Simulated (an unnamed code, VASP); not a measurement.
# H2O in VASP and in the unnamed code

```
CELL_PARAMETERS angstrom
5.36480 0.00000 0.00000
-2.68240 4.64605 0.00000
0.00000 0.00000 22.38034
ATOMIC_POSITIONS crystal
O 0.48522 0.52250 0.65579
H 0.28063 0.46584 0.65617
H 0.58526 0.73346 0.65629
```

Alike in both runs: task single point; functional PBE; dispersion D3(BJ); k mesh 4 × 4 × 1; occupations gaussian, width 0.1 eV; no spin polarisation.

```csv
,VASP,unnamed code
version,VASP 6.6.1,unnamed code
potentials or method,"VASP PAW PBE potentials, release 64 (O, H)","scalar-relativistic, plane waves, PAW"
plane-wave cutoff (eV),520,420
valence electrons in the cell,8,8
```

|  | VASP | unnamed code | unnamed code less VASP |
| --- | --- | --- | --- |
| gap on the k mesh at the Fermi level (eV) | 5.31 | 5.32 | +0.012 |
| rms of the force components (eV/Å) | 0.254 | 0.310 | +0.0565 |

Atom by atom the forces differ by 0.060 eV/Å (rms over components).

Time and hardware:

- unnamed code: 2 s of wall time on 4 threads of an Intel Xeon Platinum 8259CL (Skylake/Cascade Lake), started by `dft run input.yaml --threads 4 --pin off --max-ram 12288MiB --backend cpu --events-out ev --progress --plain --runs-dir out`.

Each run was timed once on a shared host, so it is rough. A run may also have computed things that aren't shown. The unnamed code was a development build.
